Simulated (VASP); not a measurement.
Wanted: the native input for a VASP 6.6.1 run.

```yaml
Task: single point
Functional: PBE
Potentials_or_basis: VASP PAW PBE potentials, release 64 (Dy_3, Be, F), 4f in core
Cutoff: 600 eV
k_mesh: 4 × 4 × 4
Occupations: gaussian, width 0.1 eV
Spin: no spin polarisation
Dipole_correction: no
Mended: yes
Further_INCAR_settings: ALGO = Normal; EDIFF = 1e-06; NBANDS = 22
```

The structure of DyBe2F2 lies in POSCAR:

```
DyBe2F2
1.0
    2.6566016100     -3.0044265900      0.0000000000
    2.6566016100      3.0044265900      0.0000000000
    0.0000000000      0.0000000000      4.9079055600
Dy Be F
1 2 2
Direct
    0.0000000000      0.0000000000      0.5000000000
    0.6374360600      0.6374360600      0.5000000000
    0.3625639400      0.3625639400      0.5000000000
    0.5000000000      0.5000000000      0.3624891000
    0.5000000000      0.5000000000      0.6375109000
```

The cell was built from a structure type or drawn by symmetry, and may not be a known phase.

These files were run (other wordings do the same):

INCAR

```
SYSTEM = DyBe2F2
PREC     = Accurate       ! precision mode
ENCUT    = 600            ! plane-wave cutoff, eV
EDIFF    = 1E-6           ! SCF threshold, eV
ISMEAR   = 0              ! smearing method
SIGMA    = 0.1            ! smearing width, eV
LREAL    = .FALSE.        ! projectors in reciprocal space
LASPH    = .TRUE.         ! aspherical terms in the spheres
NELM     = 200            ! most SCF steps
ALGO     = Normal         ! electronic algorithm
ISIF     = 2              ! what is computed and relaxed
LWAVE    = .FALSE.        ! write WAVECAR
LCHARG   = .TRUE.         ! write CHGCAR
GGA      = PE             ! functional
LELF     = .TRUE.         ! ELF
LVHAR    = .TRUE.       
NBANDS   = 22             ! bands
GGA_COMPAT= .FALSE.      
LMAXMIX  = 6              ! l up to which the mixer works
```

KPOINTS

```
regular mesh
0
G
  4 4 4
  0 0 0
```

Potentials or basis: VASP PAW PBE potentials, release 64 (Dy_3, Be, F), 4f in core.

Command:

```console
$ cat potpaw_PBE.64/Dy_3/POTCAR potpaw_PBE.64/Be/POTCAR potpaw_PBE.64/F/POTCAR > POTCAR
$ mpirun -np 1 vasp_std > vasp.out
```

It gave:

```
Pressure               : 174.9 GPa
Largest force          : 95.742 eV/Å
Band gap on the k mesh : zero (an odd number of electrons rules out a gap without spin polarisation)
```

Caveat: the k points lie up to 0.39 Å⁻¹ apart, too coarse for converged energies and pressures of a metal; atoms lie so close that the PAW spheres overlap strongly, which falsifies energies and pressures; spin-orbit coupling is left out, which moves the levels of the heavy elements; the 4f electrons are frozen in the core, so they carry no moment and show no levels; an odd number of electrons without spin polarisation forces a metal; a magnetic or distorted state may lie lower; the run has no spin polarisation.

Wall time 16 s on 1 thread of Intel(R) Xeon(R) 6975P-C (Granite Rapids) (shared host), peak memory 0.22 GiB.
